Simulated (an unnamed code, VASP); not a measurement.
## One calculation of AgCl, two programs

Contents of INCAR:

```
SYSTEM = AgCl
PREC = Accurate
ENCUT = 500
EDIFF = 1E-6
ISMEAR = 0
SIGMA = 0.1
LREAL = .FALSE.
LASPH = .TRUE.
NELM = 120
ALGO = Normal
ISIF = 2
LWAVE = .FALSE.
LCHARG = .TRUE.
GGA = PE
IVDW = 12
LELF = .TRUE.
LVHAR = .TRUE.
NBANDS = 16
GGA_COMPAT = .FALSE.
```

KPOINTS

```
Automatic mesh
0
G
  6 6 6
  0 0 0
```

Contents of POSCAR:

```
AgCl
1.0
    0.0000000000      2.7726630000      2.7726630000
    2.7726630000      0.0000000000      2.7726630000
    2.7726630000      2.7726630000      0.0000000000
Ag Cl
1 1
Direct
    0.0000000000      0.0000000000      0.0000000000
    0.5000000000      0.5000000000      0.5000000000
```

Input for the unnamed code:

```yaml
crystal:
  lattice:
    - [0.0, 2.772663, 2.772663]
    - [2.772663, 0.0, 2.772663]
    - [2.772663, 2.772663, 0.0]
  atoms:
    - { symbol: Ag, position: [0.0, 0.0, 0.0] }
    - { symbol: Cl, position: [0.5, 0.5, 0.5] }
basis:
  ecutwfc: 420
kpoints:
  mp_grid: { grid: [6, 6, 6] }
hamiltonian:
  xc: pbe
  dispersion: d3bj
  pseudopotentials: { kind: paw, paw: { folder: soft_1 } }
scf:
  occupations: { method: gaussian, width: 0.1 }
output:
  forces: true
  stress: true
  eigenvalues: true
```

Alike in both runs: task single point; functional PBE; dispersion D3(BJ); k mesh 6 × 6 × 6; occupations gaussian, width 0.1 eV; no spin polarisation.

|  | VASP | unnamed code |
| --- | --- | --- |
| version | VASP 6.6.1 | unnamed code |
| potentials or method | VASP PAW PBE potentials, release 64 (Ag, Cl) | scalar-relativistic, plane waves, PAW |
| plane-wave cutoff (eV) | 500 | 420 |
| valence electrons in the cell | 18 | 26 |

The unnamed code gave:

- gap on the k mesh at the Fermi level (eV): 0.91
- least direct gap on the mesh (eV): 3.23
- pressure (GPa): -0.9

Q: Which values does VASP return?

A: gap on the k mesh at the Fermi level (eV): 0.91; least direct gap on the mesh (eV): 3.23; pressure (GPa): -1.0.

VASP's potentials hold 18 valence electrons a cell and the unnamed code's 26, so a difference there can come from the potentials and not from the codes.

Time and hardware:

|  | unnamed code | VASP |
| --- | --- | --- |
| wall time | 0.66 s | not given |
| run on | 2 threads | 1 core |
| processor | Arm Neoverse V1 | AMD EPYC 7R13 |
| launch command | `dft run input.yaml --threads 2 --pin off --max-ram 5120MiB --backend cpu --events-out ev --progress --plain --runs-dir out` | `mpirun -np 1 vasp_std > vasp.out` |

Each time is that of a single run on a shared host, so it is rough. A time includes anything else that the run computed. The unnamed code was a development build. These times show the scale of the cost.
